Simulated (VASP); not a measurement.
# InAs (Fm-3m) in VASP: notebook

InAs is run at these levels: PBEsol-based screened hybrid with 25 % exact exchange, HSE06; tasks: single point.

Program: VASP 6.6.1. These are calculated values, not measurements. Logs are shortened: lines on timing, memory, paths and dates and some standing lists are left out, and cuts for length are marked.

## Step 1: The cell of the first run

It takes space group Fm-3m (No. 225, cubic). Conventional cell: a = 5.619 Å, b = 5.619 Å, c = 5.619 Å, α = 90.00°, β = 90.00°, γ = 90.00°. Within 3.7 Å of In (site symmetry m-3m) lie 6 As at 2.81 Å. As (site symmetry m-3m) has 6 In at 2.81 Å within 3.7 Å.

## Step 2: Single point, PBEsol-based screened hybrid with 25 % exact exchange

The input, POSCAR:

```
InAs
1.0
    0.0000000000      2.8093341506      2.8093341506
    2.8093341506      0.0000000000      2.8093341506
    2.8093341506      2.8093341506      0.0000000000
In As
1 1
Direct
    0.5000000000      0.5000000000      0.5000000000
    0.0000000000      0.0000000000      0.0000000000
```

The input, INCAR.step1:

```
PREC = Accurate
ENCUT = 520
EDIFF = 1E-5
ISMEAR = -1
SIGMA = 0.05
LREAL = False
LASPH = True
NELM = 100
ALGO = Normal
ISIF = 2
LWAVE = True
NBANDS = 16
GGA = PE
```

The input, INCAR.step2:

```
PREC = Accurate
ENCUT = 520
EDIFF = 1E-6
ISMEAR = -1
SIGMA = 0.05
LREAL = False
LASPH = True
NELM = 100
ALGO = Normal
ISIF = 2
LWAVE = False
LCHARG = True
GGA = PS
LHFCALC = True
AEXX = 0.25
HFSCREEN = 0.207
PRECFOCK = Normal
LELF = True
LVHAR = True
NBANDS = 16
ISTART = 1
```

The input, KPOINTS:

```
Automatic mesh
0
Gamma
  4 4 4
```

Potentials or basis: VASP PAW PBE potentials, release 64 (In_d, As).

On the command line:

```
> cat potpaw_PBE.64/In_d/POTCAR potpaw_PBE.64/As/POTCAR > POTCAR
> cp INCAR.step1 INCAR
> mpirun -np 1 vasp_std > vasp.out
> cp INCAR.step2 INCAR
> mpirun -np 1 vasp_std > vasp.out
```

OUTCAR:

```text
PREC = Accurate
   ENCUT = 520
   EDIFF = 1E-6
   ISMEAR = -1
   LREAL = False
   LASPH = True
   NELM = 100
   ISIF = 2
   GGA = PS
   LHFCALC = True
   AEXX = 0.25
   HFSCREEN = 0.207
   PRECFOCK = Normal
   ISTART = 1

 ion  position               nearest neighbor table
   1  0.500  0.500  0.500-   2 2.81   2 2.81   2 2.81   2 2.81   2 2.81   2 2.81
   2  0.000  0.000  0.000-   1 2.81   1 2.81   1 2.81   1 2.81   1 2.81   1 2.81

  LATTYP: Found a face centered cubic cell.
 ALAT       =     5.6186683012

  Lattice vectors:

 A1 = (   0.0000000000,   2.8093341506,   2.8093341506)
 A2 = (   2.8093341506,   0.0000000000,   2.8093341506)
 A3 = (   2.8093341506,   2.8093341506,   0.0000000000)

Analysis of symmetry for initial positions (statically):
=====================================================================
 Subroutine PRICEL returns:
 Original cell was already a primitive cell.

 Routine SETGRP: Setting up the symmetry group for a
 face centered cubic supercell.

 Subroutine GETGRP returns: Found 48 space group operations
 (whereof 48 operations were pure point group operations)
 out of a pool of 48 trial point group operations.

The static configuration has the point symmetry O_h .

Analysis of symmetry for dynamics (positions and initial velocities):
=====================================================================
 Subroutine PRICEL returns:
 Original cell was already a primitive cell.

 Routine SETGRP: Setting up the symmetry group for a
 face centered cubic supercell.

 Subroutine GETGRP returns: Found 48 space group operations
 (whereof 48 operations were pure point group operations)
 out of a pool of 48 trial point group operations.

The dynamic configuration has the point symmetry O_h .

 Subroutine INISYM returns: Found 48 space group operations
 (whereof 48 operations are pure point group operations),
 and found     1 'primitive' translations

----------------------------------------------------------------------------------------

                                     Primitive cell

  volume of cell :      44.3445

  direct lattice vectors                    reciprocal lattice vectors
     0.000000000  2.809334151  2.809334151    -0.177978116  0.177978116  0.177978116
     2.809334151  0.000000000  2.809334151     0.177978116 -0.177978116  0.177978116
     2.809334151  2.809334151  0.000000000     0.177978116  0.177978116 -0.177978116

  length of vectors
     3.972998457  3.972998457  3.972998457     0.308267140  0.308267140  0.308267140

  position of ions in fractional coordinates (direct lattice)
     0.500000000  0.500000000  0.500000000
     0.000000000  0.000000000  0.000000000

  ion indices of the primitive-cell ions
   primitive index   ion index
                 1           1
                 2           2

----------------------------------------------------------------------------------------

 KPOINTS: Automatic mesh

Automatic generation of k-mesh.
 Grid dimensions read from file:
 generate k-points for:    4    4    4

 Generating k-lattice:

  Cartesian coordinates                     Fractional coordinates (reciprocal lattice)
    -0.044494529  0.044494529  0.044494529     0.250000000  0.000000000  0.000000000
     0.044494529 -0.044494529  0.044494529     0.000000000  0.250000000  0.000000000
     0.044494529  0.044494529 -0.044494529     0.000000000  0.000000000  0.250000000

  Length of vectors
     0.077066785  0.077066785  0.077066785

  Shift w.r.t. Gamma in fractional coordinates (k-lattice)
     0.000000000  0.000000000  0.000000000

 Subroutine IBZKPT returns following result:
 ===========================================

 Found      8 irreducible k-points:

 Following reciprocal coordinates:
            Coordinates               Weight
  0.000000  0.000000  0.000000      1.000000
  0.250000  0.000000  0.000000      8.000000
  0.500000  0.000000  0.000000      4.000000
  0.250000  0.250000  0.000000      6.000000
  0.500000  0.250000  0.000000     24.000000
 -0.250000  0.250000  0.000000     12.000000
  0.500000  0.500000  0.000000      3.000000
 -0.250000  0.500000  0.250000      6.000000
   k-points           NKPTS =      8   k-points in BZ     NKDIM =     64   number of bands    NBANDS=     16
   number of dos      NEDOS =    301   number of ions     NIONS =      2
   total plane-waves  NPLWV =  27000
   dimension x,y,z NGX =    30 NGY =   30 NGZ =   30
   dimension x,y,z NGXF=    60 NGYF=   60 NGZF=   60
   ions per type =               1   1
   NGX,Y,Z   is equivalent  to a cutoff of  12.55, 12.55, 12.55 a.u.
   NGXF,Y,Z  is equivalent  to a cutoff of  25.11, 25.11, 25.11 a.u.
 SYSTEM =  unknown system
   PREC   = accura    normal or accurate (medium, high low for compatibility)
   ISTART =      1    job   : 0-new  1-cont  2-samecut
   ICHARG =      0    charge: 1-file 2-atom 10-const
   ISPIN  =      1    spin polarized calculation?
   LNONCOLLINEAR =      F non collinear calculations
   LSORBIT =      F    spin-orbit coupling
   LASPH  =      T    aspherical Exc in radial PAW
   ENCUT  =  520.0 eV  38.22 Ry    6.18 a.u.   7.39  7.39  7.39*2*pi/ulx,y,z
   NELM   =    100;   NELMIN=  2; NELMDL=  0     # of ELM steps
   EDIFF  = 0.1E-05   stopping-criterion for ELM
   LREAL  =      F    real-space projection
   EDIFFG = 0.1E-04   stopping-criterion for IOM
   NSW    =      0    number of steps for IOM
   IBRION =     -1    ionic relax: 0-MD 1-quasi-New 2-CG
   NFREE  =      0    steps in history (QN), initial steepest desc. (CG)
   ISIF   =      2    stress and relaxation
   ISYM   =      3    0-nonsym 1-usesym 2-fastsym
   POTIM  = 0.5000    time-step for ionic-motion
   TEBEG  =    0.0;   TEEND  =   0.0 temperature during run
   PSTRESS=    0.0 pullay stress
   NELECT =      18.0000    total number of electrons
   NUPDOWN=      -1.0000    fix difference up-down
   EMIN   =  10.00;   EMAX   =-10.00  energy-range for DOS
   EFERMI =   0.00;   METHOD = LEGACY
   ISMEAR =    -1;   SIGMA  =   0.05  broadening in eV -4-tet -1-fermi 0-gaus
   EFERMI_NEDOS =   21; number of points for ismear=-14 and -15
   IALGO  =     38    algorithm
   IMIX   =      1    mixing-type and parameters
     AMIX     =   0.40;   BMIX     =  1.00
     AMIX_MAG =   1.60;   BMIX_MAG =  1.00
  volume/ion in A,a.u.               =      22.17       149.63
  Fermi-wavevector in a.u.,A,eV,Ry     =   1.212139  2.290610 19.990767  1.469280
  Thomas-Fermi vector in A             =   2.347632
   LORBIT       =      0    0 simple, 1 ext, 2 COOP (PROOUT), +10 PAW based schemes
   GGA     = PS    functional components
   LHFCALC =     T    Hartree Fock is set to
   PRECFOCK=normal    Normal, Fast or Accurate (Low or Medium for compatibility)
   ENCUT4O =  -1.0   cutoff for four orbital integrals eV
   NKREDX  =     1    reduce k-point grid by
   NKREDY  =     1    reduce k-point grid by
   NKREDZ  =     1    reduce k-point grid by
   AEXX    =    0.2500 exact exchange contribution
   HFSCREEN=    0.2070 screening length (either q_TF or 0.3 A-1)
   HFSCREENC=   0.2070 screening length for correlation (either q_TF or 0.3 A-1)
   ENCUTFOCK=  -1.0 apply spherical cutoff to Coloumb kernel
   IVDW    =     0    specifies the selected vdW correction
   LEPSILON=     F    determine dielectric tensor
   LRPA    =     F    only Hartree local field effects (RPA)
 non-spin polarized calculation
  energy-cutoff  :      520.00
  volume of cell :       44.34
 maximum number of plane-waves:      1243
 NGX is ok and might be reduce to    30

 number of electron      17.9999999 magnetization

 Free energy of the ion-electron system (eV)
  ---------------------------------------------------
  ext. energy  EPLUGINS =         0.00000000
  ---------------------------------------------------
  free energy    TOTEN  =        -8.96284446 eV

  energy without entropy =       -8.95376606  energy(sigma->0) =       -8.95830526

 E-fermi :   6.6812     XC(G=0):  -8.7095

 val. band max:        6.6569851298   @ k =   0.5000   0.0000   0.0000
 cond. band min:       6.8295155020   @ k =   0.0000   0.0000   0.0000
 fundamental gap:      0.1725303721
 Fermi energy:         6.6812208944

 k-point     1 :       0.0000    0.0000    0.0000
  band No.  band energies     occupation
      1     -10.1111      2.00000
      2     -10.1111      2.00000
      3     -10.0808      2.00000
      4     -10.0808      2.00000
      5     -10.0808      2.00000
      6      -7.5269      2.00000
[... 8 lines left out ...]
     15      15.1635      0.00000
     16      15.1635      0.00000

 k-point     2 :       0.2500    0.0000    0.0000
  band No.  band energies     occupation
      1     -10.1429      2.00000
      2     -10.1429      2.00000
      3     -10.0844      2.00000
      4     -10.0486      2.00000
      5     -10.0486      2.00000
      6      -6.7170      2.00000
[... 8 lines left out ...]
     15      16.0682      0.00000
     16      16.0682      0.00000

 k-point     3 :       0.5000    0.0000    0.0000
  band No.  band energies     occupation
      1     -10.1774      2.00000
      2     -10.1774      2.00000
      3     -10.0912      2.00000
      4     -10.0131      2.00000
      5     -10.0131      2.00000
      6      -5.3407      2.00000
[... 8 lines left out ...]
     15      19.4819      0.00000
     16      19.4819      0.00000

 k-point     4 :       0.2500    0.2500    0.0000
  band No.  band energies     occupation
      1     -10.2423      2.00000
      2     -10.1040      2.00000
      3     -10.0913      2.00000
      4     -10.0350      2.00000
      5     -10.0350      2.00000
      6      -6.3668      2.00000
[... 8 lines left out ...]
     15      18.6572      0.00000
     16      19.0303      0.00000

 k-point     5 :       0.5000    0.2500    0.0000
  band No.  band energies     occupation
      1     -10.3021      2.00000
      2     -10.1220      2.00000
      3     -10.0910      2.00000
      4     -10.0239      2.00000
      5     -10.0018      2.00000
      6      -4.8721      2.00000
[... 8 lines left out ...]
     15      19.9963      0.00000
     16      19.9965      0.00000

 k-point     6 :      -0.2500    0.2500    0.0000
  band No.  band energies     occupation
      1     -10.2119      2.00000
      2     -10.1599      2.00000
      3     -10.0655      2.00000
      4     -10.0429      2.00000
      5     -10.0294      2.00000
      6      -5.4754      2.00000
[... 8 lines left out ...]
     15      18.1615      0.00000
     16      19.1614      0.00000

 k-point     7 :       0.5000    0.5000    0.0000
  band No.  band energies     occupation
      1     -10.4274      2.00000
      2     -10.1273      2.00000
      3     -10.0716      2.00000
      4      -9.9837      2.00000
      5      -9.9837      2.00000
      6      -4.1954      2.00000
[... 8 lines left out ...]
     15      20.9360      0.00000
     16      22.2775      0.00000

 k-point     8 :      -0.2500    0.5000    0.2500
  band No.  band energies     occupation
      1     -10.3417      2.00000
      2     -10.1251      2.00000
      3     -10.0601      2.00000
      4     -10.0601      2.00000
      5      -9.9837      2.00000
      6      -4.1642      2.00000
[... 8 lines left out ...]
     15      18.7584      0.00000
     16      22.3436      0.00000

------------------------ aborting loop because EDIFF is reached ----------------------------------------

  FORCE on cell =-STRESS in cart. coord.  units (eV):
  Direction    XX          YY          ZZ          XY          YZ          ZX
  --------------------------------------------------------------------------------------
  -------------------------------------------------------------------------------------
  Total       -0.0404917     -0.0404917     -0.0404917      0.0000000      0.0000000     -0.0000000
  in kB       -1.4629733     -1.4629733     -1.4629733      0.0000000      0.0000000     -0.0000000
  external PRESSURE =      -1.4629733 kB  Pullay stress =       0.0000000 kB

 VOLUME and BASIS-vectors are now :
 -----------------------------------------------------------------------------
  energy-cutoff  :      520.00
  volume of cell :       44.34
      direct lattice vectors                 reciprocal lattice vectors
     0.000000000  2.809334151  2.809334151    -0.177978116  0.177978116  0.177978116
     2.809334151  0.000000000  2.809334151     0.177978116 -0.177978116  0.177978116
     2.809334151  2.809334151  0.000000000     0.177978116  0.177978116 -0.177978116

 POSITION                                       TOTAL-FORCE (eV/Angst)
 -----------------------------------------------------------------------------------
      2.80933      2.80933      2.80933        -0.000000     -0.000000      0.000000
      0.00000      0.00000      0.00000         0.000000      0.000000      0.000000
 -----------------------------------------------------------------------------------
    total drift:                                0.000003      0.000008     -0.000005

  FREE ENERGIE OF THE ION-ELECTRON SYSTEM (eV)
  ---------------------------------------------------
  free  energy   TOTEN  =        -8.9628444575 eV

  energy  without entropy=       -8.9537660560  energy(sigma->0) =       -8.95830526
```

Wall time 5.2 min (1 thread of Intel Xeon Platinum 8488C (Sapphire Rapids), shared host); peak memory 0.27 GiB.

What came out:

* Free energy: -8.9628 eV
* Pressure: -0.1 GPa
* Band gap on the k mesh: zero (bands 9 and 10 overlap by 2.99 eV)

Caveat: the k points lie up to 0.48 Å⁻¹ apart, too coarse for converged energies and pressures of a metal; the PAW data sets were made with another functional, which shifts forces and pressure a little; spin-orbit coupling is left out, which moves the levels of the heavy elements.

## Step 3: Single point, HSE06

This run uses another cell than the first one, of 23.11 Å³/atom.

The input, POSCAR:

```
InAs
1.0
    0.0000000000      2.8483563027      2.8483563027
    2.8483563027      0.0000000000      2.8483563027
    2.8483563027      2.8483563027      0.0000000000
In As
1 1
Direct
    0.5000000000      0.5000000000      0.5000000000
    0.0000000000      0.0000000000      0.0000000000
```

The input, INCAR.step1:

```
PREC = Accurate
ENCUT = 520
EDIFF = 1E-5
ISMEAR = -1
SIGMA = 0.05
LREAL = F
LASPH = T
NELM = 80
ALGO = Normal
ISIF = 2
LWAVE = T
LCHARG = F
GGA = PE
NBANDS = 16
```

The input, INCAR.step2:

```
PREC = Accurate
ENCUT = 520
EDIFF = 1E-6
ISMEAR = -1
SIGMA = 0.05
LREAL = F
LASPH = T
NELM = 80
ALGO = Normal
ISIF = 2
LWAVE = F
LCHARG = F
GGA = PE
LHFCALC = T
HFSCREEN = 0.2079
PRECFOCK = Normal
ISTART = 1
NBANDS = 16
```

KPOINTS is that of step 2.

Potentials or basis: VASP PAW PBE potentials, release 64 (In_d, As).

On the command line:

```
> cat potpaw_PBE.64/In_d/POTCAR potpaw_PBE.64/As/POTCAR > POTCAR
> cp INCAR.step1 INCAR
> mpirun -np 1 vasp_std > vasp.out
> cp INCAR.step2 INCAR
> mpirun -np 1 vasp_std > vasp.out
```

Run time: 4.4 min. Hardware: 1 thread of Intel Xeon Platinum 8488C (Sapphire Rapids), shared host; peak memory 0.27 GiB.

It converged, with:

```yaml
Free_energy: -8.3709 eV
Pressure: -0.2 GPa
Band_gap_on_the_k_mesh: zero (bands 9 and 10 overlap by 2.81 eV)
```

Levels at points of the mesh, in eV from the Fermi level:
| k point | band 5 | band 6 | band 7 | band 8 | band 9 | band 10 | band 11 | band 12 | band 13 | band 14 |
| --- | --- | --- | --- | --- | --- | --- | --- | --- | --- | --- |
| (0.00, 0.00, 0.00) | -16.71 | -13.82 | -0.48 | -0.48 | -0.48 | -0.16 | 7.61 | 7.61 | 7.61 | 8.35 |
| (0.50, 0.00, 0.00) | -16.66 | -11.79 | -7.64 | 0.00 | 0.00 | 2.48 | 3.54 | 3.54 | 5.25 | 11.58 |
| (0.50, 0.50, 0.00) | -16.63 | -10.78 | -5.65 | -3.09 | -2.81 | -2.81 | 4.06 | 10.34 | 10.34 | 11.25 |

Caveat: the k points lie up to 0.48 Å⁻¹ apart, too coarse for converged energies and pressures of a metal; the PAW data sets were made with another functional, which shifts forces and pressure a little; spin-orbit coupling is left out, which moves the levels of the heavy elements.

The gap in the log of VASP goes by the Fermi energy; the results here count the filled bands.